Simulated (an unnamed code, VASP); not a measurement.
**Two plane-wave programs on Ga2O3**

```xyz
10
Lattice="6.0625 -1.5090 0.0040 6.0625 1.5090 0.0040 -1.3722 0.0000 5.5859" Properties=species:S:1:pos:R:3 pbc="T T T"
Ga    0.0090    0.0000    4.4422
Ga   10.7438    0.0000    1.1517
Ga    7.5577    0.0000    1.7608
Ga    3.1951    0.0000    3.8331
O     1.8585    0.0000    0.6128
O     8.8943    0.0000    4.9812
O     1.3269    0.0000    3.1417
O     9.4259    0.0000    2.4522
O     5.6675    0.0000    1.4324
O     5.0853    0.0000    4.1615
```

Alike in both runs: functional LDA; k mesh 4 × 4 × 4; no spin polarisation.

The unnamed code relaxed the structure, and its values are those at the end. VASP's run is a single point on that final structure, the one shown.

```csv
,VASP,unnamed code
version,VASP 6.6.1,unnamed code
potentials or method,"VASP PAW LDA potentials, release 64 (Ga_d, O_h)","scalar-relativistic, plane waves, PAW"
plane-wave cutoff (eV),1340,420
occupations,"gaussian, width 0.01 eV",fixed
valence electrons in the cell,88,88
```

The unnamed code gave:

| Property | Result |
| --- | --- |
| gap on the k mesh at the Fermi level (eV) | 2.51 |
| least direct gap on the mesh (eV) | 2.52 |
| pressure (GPa) | 0.0 |
| rms of the force components (eV/Å) | 0.000 |

**Question.** Estimate VASP's values.

**Answer.** gap on the k mesh at the Fermi level (eV): 2.53; least direct gap on the mesh (eV): 2.53; pressure (GPa): 1.5; rms of the force components (eV/Å): 0.025.

LDA's correlation is that of Perdew and Zunger in VASP and of Perdew and Wang (1992) in the unnamed code.

The k mesh is coarse, so the values compare programs but aren't converged.

How long it took:

- unnamed code: 13 s of wall time on 8 threads of an Intel Xeon Platinum 8488C (Sapphire Rapids), started by `dft run input.yaml --threads 8 --pin off --max-ram 24576MiB --backend cpu --events-out ev --progress --plain --runs-dir out`.

Each time is that of a single run on a host shared with other jobs, which can slow it. The unnamed code's time covers its whole relaxation, of 10 steps. The unnamed code was a development build.
